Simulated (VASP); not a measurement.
Wanted: the native input for a VASP 6.6.1 run.

* Task: single point
* Functional: r2SCAN
* Potentials or basis: VASP PAW PBE potentials, release 64 (Ti_sv, O)
* Cutoff: 520 eV
* k mesh: 8 × 8 × 8
* Occupations: methfessel-paxton, width 0.05 eV
* Spin: no spin polarisation
* Dipole correction: no
* Further INCAR settings: ALGO = Normal; EDIFF = 1e-07; NBANDS = 33

The system is TiO2.

```
Ti O
1.0
    -1.89210    1.89210    4.75730
     1.89210   -1.89210    4.75730
     1.89210    1.89210   -4.75730
Ti O
2 4
Cartesian
  0.0000 1.8921 2.3786
  0.0000 0.0000 0.0000
  0.0000 0.0000 7.5346
  0.0000 1.8921 0.3987
  0.0000 1.8921 4.3586
  0.0000 0.0000 1.9800
```

One way to write it, as run:

POSCAR

```
TiO2
1.0
   -1.8921000000      1.8921000000      4.7573000000
    1.8921000000     -1.8921000000      4.7573000000
    1.8921000000      1.8921000000     -4.7573000000
Ti O
2 4
Direct
    0.7500000000      0.2500000000      0.5000000000
    0.0000000000      0.0000000000      0.0000000000
    0.7919000000      0.7919000000      0.0000000000
    0.5419000000      0.0419000000      0.5000000000
    0.9581000000      0.4581000000      0.5000000000
    0.2081000000      0.2081000000      0.0000000000
```

INCAR.step1

```
SYSTEM = TiO2
PREC = Accurate
ENCUT = 520
ISMEAR = 1
SIGMA = 0.05
LREAL = .FALSE.
LASPH = .TRUE.
NELM = 60
NBANDS = 33
GGA = PE
ALGO = Normal
EDIFF = 1E-4
LWAVE = .TRUE.
LCHARG = .FALSE.
```

INCAR.step2

```
SYSTEM = TiO2
PREC = Accurate
ENCUT = 520
EDIFF = 1E-7
ISMEAR = 1
SIGMA = 0.05
LREAL = .FALSE.
LASPH = .TRUE.
NELM = 60
ALGO = Normal
ISIF = 2
LWAVE = .FALSE.
LCHARG = .FALSE.
METAGGA = R2SCAN
LMIXTAU = .TRUE.
NBANDS = 33
ISTART = 1
```

KPOINTS

```
Automatic mesh
0
G
  8 8 8
  0 0 0
```

Potentials or basis: VASP PAW PBE potentials, release 64 (Ti_sv, O).

Command:

```console
$ cat potpaw_PBE.64/Ti_sv/POTCAR potpaw_PBE.64/O/POTCAR > POTCAR
$ cp INCAR.step1 INCAR
$ mpirun -np 1 vasp_std > vasp.out
$ cp INCAR.step2 INCAR
$ mpirun -np 1 vasp_std > vasp.out
```

Results of the run:

```yaml
Pressure: 1.8 GPa
Largest_force: 0.038 eV/Å
Band_gap_on_the_k_mesh: 2.57 eV (least direct gap 2.89 eV)
```

Caveat: the PAW data sets were made with another functional, which shifts forces and pressure a little.

Run time: 7.7 min on 1 thread of Intel(R) Xeon(R) 6975P-C (Granite Rapids), on a shared host, peak memory 0.34 GiB.
